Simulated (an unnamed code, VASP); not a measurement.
LiSi16: VASP beside the unnamed code

```
Si Li
1.0
     0.00000    5.43000    5.43000
     5.43000    0.00000    5.43000
     5.43000    5.43000    0.00000
Si Li
16 1
Direct
  0.00000 0.00000 0.00000
  0.12500 0.12500 0.12500
  0.00000 0.00000 0.50000
  0.12500 0.12500 0.62500
  0.00000 0.50000 0.00000
  0.12500 0.62500 0.12500
  0.00000 0.50000 0.50000
  0.12500 0.62500 0.62500
  0.50000 0.00000 0.00000
  0.62500 0.12500 0.12500
  0.50000 0.00000 0.50000
  0.62500 0.12500 0.62500
  0.50000 0.50000 0.00000
  0.62500 0.62500 0.12500
  0.50000 0.50000 0.50000
  0.62500 0.62500 0.62500
  0.88140 0.87352 0.36634
```

Alike in both runs: task relaxation of the atoms; functional PBEsol; k mesh 2 × 2 × 2; occupations fermi-dirac, width 0.05 eV; collinear spin.

```csv
,VASP,unnamed code
version,VASP 6.6.1,unnamed code
potentials or method,"VASP PAW PBE potentials, release 64 (Si, Li_sv)","scalar-relativistic, plane waves, PAW"
plane-wave cutoff (eV),520,420
valence electrons in the cell,67,67
```

```tsv
	VASP	unnamed code	unnamed code less VASP
net moment per atom (μB)	0.00	0.00	0.000
```

VASP's potentials were made for PBE, not for PBEsol, and the unnamed code warns of the same on its side. The unnamed code's warnings: seeded moment not kept.

The k mesh is coarse, so the values compare programs but aren't converged. Noted on VASP's run: the cutoff is under 1.25 times that of the potentials, so the pressure is a little rough.

How long it took:

- unnamed code: 42 s of wall time on 1 thread of an Intel Xeon Platinum 8259CL (Skylake/Cascade Lake), started by `dft run input.yaml --threads 1 --pin off --max-ram 3072MiB --backend cpu --events-out ev --progress --plain --runs-dir out`.

Each run was timed once on a shared host, so it is rough. The unnamed code's time covers its whole relaxation, of 3 steps. The unnamed code was a development build. These times show the scale of the cost.
